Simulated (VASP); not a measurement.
Wanted: the native input for a VASP 6.6.1 run.

- Task: single point
- Functional: PBE
- Potentials or basis: VASP PAW PBE potentials, release 64 (Pb_d)
- Cutoff: 500 eV
- k mesh: 4 × 4 × 4
- Occupations: fermi-dirac, width 0.05 eV
- Spin: no spin polarisation
- Dipole correction: no
- Further INCAR settings: ALGO = Normal; EDIFF = 1e-06; NBANDS = 36

The structure of Pb lies in POSCAR:

```
Pb
1.0
    5.0154948685      0.0000000000      0.0000000000
    0.0000000000      5.0154948685      0.0000000000
    0.0000000000      0.0000000000      5.0154948685
Pb
4
Direct
    0.0000000000      0.0000000000      0.0000000000
    0.0000000000      0.5000000000      0.5000000000
    0.5000000000      0.0000000000      0.5000000000
    0.5000000000      0.5000000000      0.0000000000
```

These files were run (other wordings do the same):

INCAR

```
SYSTEM = Pb
PREC     = Accurate       ! precision mode
ENCUT    = 500            ! plane-wave cutoff, eV
EDIFF    = 1E-6           ! SCF threshold, eV
ISMEAR   = -1             ! smearing method
SIGMA    = 0.05           ! smearing width, eV
LREAL    = .False.        ! projectors in reciprocal space
LASPH    = .True.         ! aspherical terms in the spheres
NELM     = 120            ! most SCF steps
ALGO     = Normal         ! electronic algorithm
ISIF     = 2              ! what is computed and relaxed
LWAVE    = .False.        ! write WAVECAR
LCHARG   = .False.        ! write CHGCAR
GGA      = PE             ! functional
NBANDS   = 36             ! bands
GGA_COMPAT= .False.
```

KPOINTS

```
regular mesh
0
Gamma
  4 4 4
  0 0 0
```

Potentials or basis: VASP PAW PBE potentials, release 64 (Pb_d).

Command:

```sh
$ cat potpaw_PBE.64/Pb_d/POTCAR > POTCAR
$ mpirun -np 1 vasp_std > vasp.out
```

Results of the run:

The pressure is -0.1 GPa and the band gap on the k mesh is zero (bands 28 and 29 overlap by 1.71 eV).

Caveat: spin-orbit coupling is left out, which moves the levels of the heavy elements.

Wall time 42 s on 1 thread of Intel(R) Xeon(R) Processor (Emerald Rapids) (shared host), peak memory 0.25 GiB.
